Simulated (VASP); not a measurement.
**SnO: single point with PBEsol**

SnO, a slab with vacuum:

```
Sn O
1.0
     3.78701    0.00000    0.00000
     0.00000    3.75883    0.00000
     0.00000    0.00000   27.70452
Sn O
2 2
Direct
  0.30000 0.00000 0.38518
  0.80000 0.50000 0.30063
  0.30000 0.50000 0.34264
  0.80000 0.00000 0.34317
```

```yaml
Program: VASP 6.6.1
Task: single point
Functional: PBEsol
Potentials_or_basis: VASP PAW PBE potentials, release 64 (Sn_d, O)
Cutoff: 520 eV
k_mesh: 4 × 4 × 1
Occupations: gaussian, width 0.01 eV
Spin: no spin polarisation
Dipole_correction: yes
Further_INCAR_settings: ALGO = Normal; EDIFF = 1e-06; NBANDS = 28; NELMDL = -8
```

The largest force is 0.186 eV/Å and the band gap on the k mesh is 3.11 eV (least direct gap 3.18 eV).

Forces on the atoms (eV/Å):
```
Sn   0.000  0.000  0.186
Sn   0.000  0.000 -0.186
O    0.000  0.000 -0.006
O    0.000  0.000  0.006
```

Levels at points of the mesh, in eV from the valence-band top:
```csv
k point,band 18,band 19,band 20,band 21,band 22,band 23
"(0.00, 0.00, 0.00)",-1.82,-1.82,-0.07,3.11,3.19,5.37
"(0.50, 0.00, 0.00)",-3.52,-0.54,-0.54,3.18,3.18,5.94
"(0.00, 0.50, 0.00)",-3.55,-0.52,-0.52,3.16,3.16,5.97
"(0.50, 0.50, 0.00)",-1.15,-0.62,-0.62,3.12,3.12,5.29
```

Wall time 4.5 min on 1 thread of Intel Xeon 8481C, on a shared host, peak memory 0.42 GiB.

Caveat: the PAW data sets were made with another functional, which shifts forces and pressure a little; spin-orbit coupling is left out, which moves the levels of the heavy elements.
